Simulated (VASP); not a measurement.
# SiC (P6_3mc) in VASP: vibrations by perturbation theory with PBE

Aim: the vibrations by perturbation theory of SiC with PBE.

Everything below comes from runs of VASP 6.6.1. Logs are shortened: lines on timing, memory, paths and dates and some standing lists are left out, and cuts for length are marked.

## (1) The cell of the first run

The structure is hexagonal, space group P6_3mc (No. 186). The conventional cell has a = 3.095 Å, b = 3.095 Å, c = 15.186 Å, α = 90.00°, β = 90.00°, γ = 120.00°. Within 2.5 Å of Si (site symmetry 3m) lie 4 C at 1.90 Å. Si (site symmetry 3m) has 4 C at 1.89 to 1.90 Å within 2.5 Å. Within 2.5 Å of Si (site symmetry 3m) lie 4 C at 1.89 to 1.90 Å. Within 2.5 Å of C (site symmetry 3m) lie 4 Si at 1.89 to 1.90 Å. C (site symmetry 3m) has 4 Si at 1.90 Å within 2.5 Å. C (site symmetry 3m) has 4 Si at 1.89 to 1.90 Å within 2.5 Å.

## (2) Vibrations by perturbation theory, PBE

Input file INCAR:

```
ALGO = Normal
EDIFF = 1E-8
ENCUT = 600
GGA = PE
GGA_COMPAT = False
IBRION = 8
ISIF = 2
ISMEAR = 0
KPAR = 4
LASPH = True
LCHARG = True
LEPSILON = True
LREAL = False
LWAVE = False
NELM = 120
NSW = 1
PREC = Accurate
SIGMA = 0.01
```

Input file KPOINTS:

```
k-points
0
Gamma
  10 10 2
```

Input file POSCAR:

```
SiC
1.0
    3.0950112930      0.0000000000      0.0000000000
   -1.5475056465      2.6803584047      0.0000000000
    0.0000000000      0.0000000000     15.1863568953
Si C
6 6
Direct
    0.0000000000      0.0000000000      0.1250403106
    0.0000000000      0.0000000000      0.6250403106
    0.3333333333      0.6666666667      0.2918184105
    0.6666666667      0.3333333333      0.7918184105
    0.3333333333      0.6666666667      0.9583101363
    0.6666666667      0.3333333333      0.4583101363
    0.0000000000      0.0000000000     -0.0003127470
    0.0000000000      0.0000000000      0.4996872530
    0.3333333333      0.6666666667      0.1668289960
    0.6666666667      0.3333333333      0.6668289960
    0.3333333333      0.6666666667      0.8333148937
    0.6666666667      0.3333333333      0.3333148937
```

Potentials or basis: VASP PAW PBE potentials, release 64 (Si, C).

On the command line:

```sh
cat potpaw_PBE.64/Si/POTCAR potpaw_PBE.64/C/POTCAR > POTCAR
mpirun -np 4 vasp_std > vasp.out
```

OUTCAR:

```text
EDIFF = 1E-8
   ENCUT = 600
   GGA = PE
   IBRION = 8
   ISIF = 2
   ISMEAR = 0
   LASPH = True
   LEPSILON = True
   LREAL = False
   NELM = 120
   NSW = 1
   PREC = Accurate

 ion  position               nearest neighbor table
   1  0.000  0.000  0.125-   9 1.90   9 1.90   9 1.90   7 1.90   5 3.10   5 3.10   5 3.10   3 3.10
                             3 3.10   3 3.10
   2  0.000  0.000  0.625-  10 1.90  10 1.90  10 1.90   8 1.90   6 3.10   6 3.10   6 3.10   4 3.10
                             4 3.10   4 3.10
   3  0.333  0.667  0.292-  12 1.89  12 1.89  12 1.89   9 1.90   6 3.10   6 3.10   6 3.10   1 3.10
                             1 3.10   1 3.10
   4  0.667  0.333  0.792-  11 1.89  11 1.89  11 1.89  10 1.90   5 3.10   5 3.10   5 3.10   2 3.10
                             2 3.10   2 3.10
   5  0.333  0.667  0.958-   7 1.89   7 1.89   7 1.89  11 1.90   4 3.10   4 3.10   4 3.10   1 3.10
                             1 3.10   1 3.10
   6  0.667  0.333  0.458-   8 1.89   8 1.89   8 1.89  12 1.90   3 3.10   3 3.10   3 3.10   2 3.10
                             2 3.10   2 3.10
   7  0.000  0.000  1.000-   5 1.89   5 1.89   5 1.89   1 1.90
   8  0.000  0.000  0.500-   6 1.89   6 1.89   6 1.89   2 1.90
   9  0.333  0.667  0.167-   1 1.90   1 1.90   1 1.90   3 1.90
[... 1253 lines left out ...]
 10X     0.049171    0.000000    0.000000   16.349591    0.000000    0.000000    0.005993    0.000000    0.000000    2.098379    0.000000   -0.000000    0.237650   -0.000000    0.000000   -0.009851   -0.000000    0.000000    0.045218    0.000000    0.000000   -0.056671    0.000000    0.000000   -0.011433    0.000000    0.000000  -18.873385    0.000000    0.000000    0.166462    0.000000    0.000000   -0.001125   -0.000000   -0.000000
 10Y     0.000000    0.049171    0.000000   -0.000000   16.349591   -0.000000    0.000000    0.005993   -0.000000    0.000000    2.098379    0.000000    0.000000    0.237650    0.000000    0.000000   -0.009851   -0.000000    0.000000    0.045218    0.000000   -0.000000   -0.056671    0.000000    0.000000   -0.011433    0.000000   -0.000000  -18.873385    0.000000    0.000000    0.166462    0.000000    0.000000   -0.001125    0.000000
 10Z     0.000000    0.000000   -1.451034    0.000000    0.000000   12.544897    0.000000    0.000000   -1.568516    0.000000    0.000000   11.283051    0.000000   -0.000000   -1.651462   -0.000000    0.000000   -0.915828    0.000000   -0.000000    1.505676   -0.000000    0.000000    2.118954    0.000000    0.000000    1.563371    0.000000    0.000000  -26.943265    0.000000   -0.000000    1.971347   -0.000000    0.000000    1.542809
 11X     0.233058    0.000000   -0.000000   -0.134988   -0.000000    0.000000    0.019289    0.000000    0.000000   16.441791    0.000000    0.000000    2.143460    0.000000    0.000000    0.000127    0.000000    0.000000    0.259868    0.000000    0.000000    0.033146    0.000000   -0.000000   -0.000669    0.000000    0.000000    0.167171    0.000000   -0.000000  -19.157996    0.000000    0.000000   -0.004259    0.000000   -0.000000
 11Y    -0.000000    0.233058    0.000000    0.000000   -0.134988    0.000000    0.000000    0.019289    0.000000    0.000000   16.441791    0.000000    0.000000    2.143460    0.000000   -0.000000    0.000127    0.000000    0.000000    0.259868    0.000000    0.000000    0.033146    0.000000    0.000000   -0.000669    0.000000    0.000000    0.167171    0.000000   -0.000000  -19.157996    0.000000   -0.000000   -0.004259    0.000000
 11Z     0.000000    0.000000   -1.552840    0.000000   -0.000000   -0.823791    0.000000    0.000000   -1.539232    0.000000    0.000000   12.527505    0.000000    0.000000   11.271658    0.000000    0.000000   -1.607400   -0.000000    0.000000    1.980289    0.000000    0.000000    1.478316    0.000000    0.000000    1.553349   -0.000000   -0.000000    1.962127    0.000000   -0.000000  -26.766938    0.000000    0.000000    1.516956
 12X    -0.134988    0.000000    0.000000    0.233058    0.000000    0.000000   16.441791    0.000000    0.000000    0.019289    0.000000    0.000000    0.000127    0.000000    0.000000    2.143460    0.000000    0.000000    0.033146    0.000000    0.000000    0.259868    0.000000   -0.000000    0.167171    0.000000    0.000000   -0.000669   -0.000000    0.000000   -0.004259    0.000000    0.000000  -19.157996    0.000000    0.000000
 12Y     0.000000   -0.134988    0.000000    0.000000    0.233058    0.000000    0.000000   16.441791   -0.000000   -0.000000    0.019289    0.000000    0.000000    0.000127    0.000000    0.000000    2.143460   -0.000000    0.000000    0.033146    0.000000    0.000000    0.259868    0.000000    0.000000    0.167171    0.000000    0.000000   -0.000669    0.000000   -0.000000   -0.004259    0.000000    0.000000  -19.157996    0.000000
 12Z     0.000000    0.000000   -0.823791    0.000000    0.000000   -1.552840    0.000000   -0.000000   12.527505    0.000000   -0.000000   -1.539232    0.000000    0.000000   -1.607400    0.000000    0.000000   11.271658    0.000000    0.000000    1.478316   -0.000000    0.000000    1.980289    0.000000   -0.000000    1.962127    0.000000    0.000000    1.553349    0.000000    0.000000    1.516956   -0.000000    0.000000  -26.766938

 Eigenvectors and eigenvalues of the dynamical matrix
   1 f  =   27.597763 THz   173.401858 2PiTHz  920.562277 cm-1   114.135125 meV
   2 f  =   27.379906 THz   172.033024 2PiTHz  913.295360 cm-1   113.234142 meV
   3 f  =   25.844155 THz   162.383613 2PiTHz  862.068205 cm-1   106.882787 meV
   4 f  =   25.721408 THz   161.612371 2PiTHz  857.973809 cm-1   106.375147 meV
   5 f  =   24.398306 THz   153.299075 2PiTHz  813.839871 cm-1   100.903239 meV
   6 f  =   23.287033 THz   146.316743 2PiTHz  776.771807 cm-1    96.307386 meV
[... 25 lines left out ...]
  32 f  =    4.221405 THz    26.523871 2PiTHz  140.810922 cm-1    17.458321 meV
  33 f  =    4.221405 THz    26.523871 2PiTHz  140.810922 cm-1    17.458321 meV
  34 f/i=    0.000811 THz     0.005095 2PiTHz    0.027046 cm-1     0.003353 meV
  35 f/i=    0.001422 THz     0.008933 2PiTHz    0.047426 cm-1     0.005880 meV
  36 f/i=    0.001422 THz     0.008933 2PiTHz    0.047426 cm-1     0.005880 meV

 MACROSCOPIC STATIC DIELECTRIC TENSOR IONIC CONTRIBUTION
 ------------------------------------------------------
           3.294523    -0.000000     0.000000
          -0.000000     3.294523    -0.000000
           0.000000    -0.000000     3.549501
 ------------------------------------------------------

 ELASTIC MODULI CONTR FROM IONIC RELAXATION (kBar)
 Direction    XX          YY          ZZ          XY          YZ          ZX
 --------------------------------------------------------------------------------
 XX        -412.2191    244.3470    164.7293      0.0000     -0.0000     -0.0000
 YY         244.3470   -412.2191    164.7293     -0.0000      0.0000      0.0000
 ZZ         164.7293    164.7293   -323.9696      0.0000     -0.0000      0.0000
 XY           0.0000     -0.0000      0.0000   -328.2830     -0.0000      0.0000
 YZ           0.0000      0.0000     -0.0000     -0.0000    -82.1717      0.0000
 ZX          -0.0000      0.0000      0.0000      0.0000      0.0000    -88.2693
 --------------------------------------------------------------------------------

 PIEZOELECTRIC TENSOR IONIC CONTR  for field in x, y, z        (C/m^2)
          XX          YY          ZZ          XY          YZ          ZX
  --------------------------------------------------------------------------------
  x     0.00000    -0.00000    -0.00000    -0.00000    -0.00000     0.50456
  y     0.00000    -0.00000     0.00000     0.00000     0.48636    -0.00000
  z     0.51244     0.51244    -1.00781     0.00000    -0.00000    -0.00000
```

stdout:

```text
POSCAR found type information on POSCAR SiC
 POSCAR found :  2 types and      12 ions
 scaLAPACK will be used
 LDA part: xc-table for (Slater+PW92), standard interpolation
 POSCAR, INCAR and KPOINTS ok, starting setup
 FFT: planning ... GRIDC
 FFT: planning ... GRID_SOFT
 FFT: planning ... GRID
 WAVECAR not read
[... 64 lines left out ...]
 first order change of Fermi-energy  -0.72475E+00
 force on displaced ion       9 direction 3 :   0.000   0.000 -26.943
 Born effective charge ion    9 direction 3 :   0.000   0.000  -2.786
 Linear response progress:
 first order change of Fermi-energy  -0.40166E-01
 force on displaced ion      11 direction 1 : -19.158  -0.000   0.001
 Born effective charge ion   11 direction 1 :  -2.674  -0.000   0.000
 Linear response progress:
 first order change of Fermi-energy   0.78455E+00
 force on displaced ion      11 direction 3 :  -0.000   0.000 -26.767
 Born effective charge ion   11 direction 3 :   0.000   0.000  -2.731
 Born effective charges drift removed
 Linear response finished
```

Wall time 69 min (4 MPI ranks of AMD EPYC 9755, shared host); peak memory 1.2 GiB.

Results:

```yaml
Electronic_dielectric_tensor_diagonal: 7.06, 7.06, 7.27
Born_charges_mean_of_the_diagonal: Si +2.63, +2.71, +2.73 (each value once); C -2.68, -2.70, -2.69 (each value once) e
Highest_phonon_frequency_at_Γ_LO-TO_splitting_left_out: 921 cm⁻¹
```

Phonon frequencies in cm⁻¹ (negative: imaginary):
```csv
q point,frequencies
"(0.000, 0.000, 0.000)",0 0 0 141 141 145 145 228 228 233 233 258 258 274 276 491 498 596 747 747 751 751 758 758 766 768 768 769 769 777 777 814 858 862 913 921
```

Electronic dielectric tensor:
```
7.06 0.00 0.00
0.00 7.06 0.00
0.00 0.00 7.27
```

Born effective charge tensors (e):
atom 1, Si
```
2.66 0.00 0.00
0.00 2.66 0.00
0.00 0.00 2.58
```
atom 2, Si
```
2.66 0.00 0.00
0.00 2.66 0.00
0.00 0.00 2.58
```
atom 3, Si
```
2.69 0.00 0.00
0.00 2.69 0.00
0.00 0.00 2.76
```
atom 4, Si
```
2.69 0.00 0.00
0.00 2.69 0.00
0.00 0.00 2.76
```
atom 5, Si
```
2.67 0.00 0.00
0.00 2.67 0.00
0.00 0.00 2.85
```
atom 6, Si
```
2.67 0.00 0.00
0.00 2.67 0.00
0.00 0.00 2.85
```
atom 7, C
```
-2.69  0.00  0.00
 0.00 -2.69  0.00
 0.00  0.00 -2.68
```
atom 8, C
```
-2.69  0.00  0.00
 0.00 -2.69  0.00
 0.00  0.00 -2.68
```
atom 9, C
```
-2.65  0.00  0.00
 0.00 -2.65  0.00
 0.00  0.00 -2.79
```
atom 10, C
```
-2.65  0.00  0.00
 0.00 -2.65  0.00
 0.00  0.00 -2.79
```
atom 11, C
```
-2.67  0.00  0.00
 0.00 -2.67  0.00
 0.00  0.00 -2.73
```
atom 12, C
```
-2.67  0.00  0.00
 0.00 -2.67  0.00
 0.00  0.00 -2.73
```
